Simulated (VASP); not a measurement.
# Ge (P6_3/mmc) in VASP: single point with PBEsol

Aim: the single point of Ge with PBEsol.

All numbers are computed with VASP 6.6.1; they aren't measurements. Logs are shortened: lines on timing, memory, paths and dates and some standing lists are left out, and cuts for length are marked.

## (1) The cell of the first run

It takes space group P6_3/mmc (No. 194, hexagonal). The conventional cell has a = 3.998 Å, b = 3.998 Å, c = 6.599 Å, α = 90.00°, β = 90.00°, γ = 120.00°. Ge (site symmetry 3m) has 4 Ge at 2.45 to 2.47 Å within 3.2 Å.

This isn't the form of Ge at room conditions, which is diamond.

## (2) Single point, PBEsol

Input file INCAR:

```
PREC = Accurate ; ENCUT = 500
EDIFF = 1E-6 ; ISMEAR = -1
SIGMA = 0.1 ; LREAL = False
LASPH = True ; NELM = 120
ALGO = Normal ; ISIF = 2
LWAVE = False ; LCHARG = False
GGA = PS ; NBANDS = 36
GGA_COMPAT = False
```

Input file KPOINTS:

```
Automatic mesh
0
Gamma
  6 6 3
```

Input file POSCAR:

```
Ge
1.0
    3.9975858400      0.0000000000      0.0000000000
   -1.9987929200      3.4620108900      0.0000000000
    0.0000000000      0.0000000000      6.5993779500
Ge
4
Direct
    0.6666666667      0.3333333333      0.0629012500
    0.3333333333      0.6666666667      0.5629012500
    0.6666666667      0.3333333333      0.4370987500
    0.3333333333      0.6666666667      0.9370987500
```

Potentials or basis: VASP PAW PBE potentials, release 64 (Ge_d).

Command:

```console
$ cat potpaw_PBE.64/Ge_d/POTCAR > POTCAR
$ mpirun -np 1 vasp_std > vasp.out
```

OUTCAR:

```text
PREC = Accurate
   ENCUT = 500
   EDIFF = 1E-6
   ISMEAR = -1
   LREAL = False
   LASPH = True
   NELM = 120
   ISIF = 2
   GGA = PS

 ion  position               nearest neighbor table
   1  0.667  0.333  0.063-   4 2.45   4 2.45   4 2.45   3 2.47
   2  0.333  0.667  0.563-   3 2.45   3 2.45   3 2.45   4 2.47
   3  0.667  0.333  0.437-   2 2.45   2 2.45   2 2.45   1 2.47
   4  0.333  0.667  0.937-   1 2.45   1 2.45   1 2.45   2 2.47

  LATTYP: Found a hexagonal cell.
 ALAT       =     3.9975858400
 C/A-ratio  =     1.6508408360

  Lattice vectors:

 A1 = (   3.9975858400,   0.0000000000,   0.0000000000)
 A2 = (  -1.9987929200,   3.4620108900,   0.0000000000)
 A3 = (   0.0000000000,   0.0000000000,   6.5993779500)

Analysis of symmetry for initial positions (statically):
=====================================================================
 Subroutine PRICEL returns:
 Original cell was already a primitive cell.

 Routine SETGRP: Setting up the symmetry group for a
 hexagonal supercell.

 Subroutine GETGRP returns: Found 24 space group operations
 (whereof 12 operations were pure point group operations)
 out of a pool of 24 trial point group operations.

The static configuration has the point symmetry D_3d.
 The point group associated with its full space group is D_6h.

Analysis of symmetry for dynamics (positions and initial velocities):
=====================================================================
 Subroutine PRICEL returns:
 Original cell was already a primitive cell.

 Routine SETGRP: Setting up the symmetry group for a
 hexagonal supercell.

 Subroutine GETGRP returns: Found 24 space group operations
 (whereof 12 operations were pure point group operations)
 out of a pool of 24 trial point group operations.

The dynamic configuration has the point symmetry D_3d.
 The point group associated with its full space group is D_6h.

 Subroutine INISYM returns: Found 24 space group operations
 (whereof 12 operations are pure point group operations),
 and found     1 'primitive' translations

----------------------------------------------------------------------------------------

                                     Primitive cell

  volume of cell :      91.3333

[... 76 lines left out ...]
   LNONCOLLINEAR =      F non collinear calculations
   LSORBIT =      F    spin-orbit coupling
   LASPH  =      T    aspherical Exc in radial PAW
   ENCUT  =  500.0 eV  36.75 Ry    6.06 a.u.   7.29  7.29 12.03*2*pi/ulx,y,z
   NELM   =    120;   NELMIN=  2; NELMDL= -5     # of ELM steps
   EDIFF  = 0.1E-05   stopping-criterion for ELM
   LREAL  =      F    real-space projection
   EDIFFG = 0.1E-04   stopping-criterion for IOM
   NSW    =      0    number of steps for IOM
   IBRION =     -1    ionic relax: 0-MD 1-quasi-New 2-CG
   NFREE  =      0    steps in history (QN), initial steepest desc. (CG)
   ISIF   =      2    stress and relaxation
   ISYM   =      2    0-nonsym 1-usesym 2-fastsym
   POTIM  = 0.5000    time-step for ionic-motion
   TEBEG  =    0.0;   TEEND  =   0.0 temperature during run
   PSTRESS=    0.0 pullay stress
   NELECT =      56.0000    total number of electrons
   NUPDOWN=      -1.0000    fix difference up-down
   EMIN   =  10.00;   EMAX   =-10.00  energy-range for DOS
   EFERMI =   0.00;   METHOD = LEGACY
   ISMEAR =    -1;   SIGMA  =   0.10  broadening in eV -4-tet -1-fermi 0-gaus
   EFERMI_NEDOS =   21; number of points for ismear=-14 and -15
   IALGO  =     38    algorithm
   IMIX   =      4    mixing-type and parameters
     AMIX     =   0.40;   BMIX     =  1.00
     AMIX_MAG =   1.60;   BMIX_MAG =  1.00
  volume/ion in A,a.u.               =      22.83       154.09
  Fermi-wavevector in a.u.,A,eV,Ry     =   1.390789  2.628209 26.317650  1.934293
  Thomas-Fermi vector in A             =   2.514690
   LORBIT       =      0    0 simple, 1 ext, 2 COOP (PROOUT), +10 PAW based schemes
   GGA     = PS    functional components
   LHFCALC =     F    Hartree Fock is set to
   AEXX    =    0.0000 exact exchange contribution
   IVDW    =     0    specifies the selected vdW correction
   LEPSILON=     F    determine dielectric tensor
   LRPA    =     F    only Hartree local field effects (RPA)
 non-spin polarized calculation
  energy-cutoff  :      500.00
  volume of cell :       91.33
 maximum number of plane-waves:      2352
 NGX is ok and might be reduce to    30

 number of electron      56.0000081 magnetization

 Free energy of the ion-electron system (eV)
  ---------------------------------------------------
  ext. energy  EPLUGINS =         0.00000000
  ---------------------------------------------------
  free energy    TOTEN  =       -19.63400755 eV

  energy without entropy =      -19.62099091  energy(sigma->0) =      -19.62749923

 E-fermi :   4.8026     XC(G=0): -10.0805

 val. band max:        4.7936708663   @ k =   0.0000   0.0000   0.0000
 cond. band min:       4.9536634210   @ k =   0.0000   0.0000   0.0000
 fundamental gap:      0.1599925547
 Fermi energy:         4.8025590787

 k-point     1 :       0.0000    0.0000    0.0000
  band No.  band energies     occupation
      1     -20.0070      2.00000
      2     -20.0070      2.00000
      3     -19.9688      2.00000
      4     -19.9686      2.00000
      5     -19.9686      2.00000
      6     -19.9558      2.00000
[... 535 lines left out ...]
     35      11.5987      0.00000
     36      11.5993      0.00000

------------------------ aborting loop because EDIFF is reached ----------------------------------------

  FORCE on cell =-STRESS in cart. coord.  units (eV):
  Direction    XX          YY          ZZ          XY          YZ          ZX
  --------------------------------------------------------------------------------------
  -------------------------------------------------------------------------------------
  Total        0.0247848      0.0247848     -0.2535332      0.0000000      0.0000000      0.0000000
  in kB        0.4347771      0.4347771     -4.4475031      0.0000000      0.0000000      0.0000000
  external PRESSURE =      -1.1926497 kB  Pullay stress =       0.0000000 kB

 VOLUME and BASIS-vectors are now :
 -----------------------------------------------------------------------------
  energy-cutoff  :      500.00
  volume of cell :       91.33
      direct lattice vectors                 reciprocal lattice vectors
     3.997585840  0.000000000  0.000000000     0.250150976  0.144424733  0.000000000
    -1.998792920  3.462010890  0.000000000     0.000000000  0.288849467  0.000000000
     0.000000000  0.000000000  6.599377950     0.000000000  0.000000000  0.151529433

 POSITION                                       TOTAL-FORCE (eV/Angst)
 -----------------------------------------------------------------------------------
      1.99879      1.15400      0.41511         0.000000      0.000000      0.015933
     -0.00000      2.30801      3.71480         0.000000     -0.000000      0.015933
      1.99879      1.15400      2.88458        -0.000000     -0.000000     -0.015933
     -0.00000      2.30801      6.18427        -0.000000     -0.000000     -0.015933
 -----------------------------------------------------------------------------------
    total drift:                                0.000000     -0.000000      0.000000

  FREE ENERGIE OF THE ION-ELECTRON SYSTEM (eV)
  ---------------------------------------------------
  free  energy   TOTEN  =       -19.6340075501 eV

  energy  without entropy=      -19.6209909138  energy(sigma->0) =      -19.62749923
```

OSZICAR:

```text
N       E                     dE             d eps       ncg     rms          rms(c)
DAV:   1     0.471626787450E+03    0.47163E+03   -0.28159E+04  1188   0.417E+03
DAV:   2     0.610053785110E+02   -0.41062E+03   -0.40006E+03  1008   0.761E+02
DAV:   3    -0.157387119650E+02   -0.76744E+02   -0.75984E+02  1132   0.202E+02
DAV:   4    -0.198509067905E+02   -0.41122E+01   -0.40905E+01  1156   0.544E+01
DAV:   5    -0.199368629011E+02   -0.85956E-01   -0.85923E-01  1148   0.858E+00    0.459E+00
DAV:   6    -0.197303447353E+02    0.20652E+00   -0.97214E-02  1240   0.282E+00    0.261E+00
DAV:   7    -0.196311120439E+02    0.99233E-01   -0.13793E-01  1068   0.272E+00    0.206E-01
DAV:   8    -0.196334350005E+02   -0.23230E-02   -0.15643E-02  1144   0.125E+00    0.104E-01
DAV:   9    -0.196339615917E+02   -0.52659E-03   -0.50641E-04  1140   0.140E-01    0.270E-02
DAV:  10    -0.196339998107E+02   -0.38219E-04   -0.87773E-05  1292   0.120E-01    0.849E-03
DAV:  11    -0.196340070499E+02   -0.72392E-05   -0.11718E-05   920   0.192E-02    0.281E-03
DAV:  12    -0.196340075501E+02   -0.50027E-06   -0.93551E-07   776   0.933E-03
   1 F= -.19634008E+02 E0= -.19627499E+02  d E =-.130166E-01
```

Run time: 56 s. Hardware: 1 thread of Intel Xeon 8481C, shared host; peak memory 0.2 GiB.

What came out:

- Free energy: -19.6340 eV
- Pressure: -0.1 GPa
- Largest force: 0.016 eV/Å
- Band gap on the k mesh: 0.16 eV

Forces on the atoms (eV/Å):
```
Ge   0.000  0.000  0.016
Ge   0.000  0.000  0.016
Ge   0.000  0.000 -0.016
Ge   0.000  0.000 -0.016
```

Levels at points of the mesh, in eV from the valence-band top:
| k point | band 24 | band 25 | band 26 | band 27 | band 28 | band 29 | band 30 | band 31 | band 32 | band 33 |
| --- | --- | --- | --- | --- | --- | --- | --- | --- | --- | --- |
| (0.00, 0.00, 0.00) | -1.44 | -1.44 | -0.12 | -0.10 | 0.00 | 0.16 | 0.16 | 2.28 | 2.28 | 2.77 |
| (0.50, 0.00, 0.00) | -6.72 | -4.57 | -3.04 | -2.80 | -1.41 | 0.50 | 1.64 | 3.53 | 3.72 | 4.34 |

Caveat: the PAW data sets were made with another functional, which shifts forces and pressure a little. A k mesh can miss the band edges.
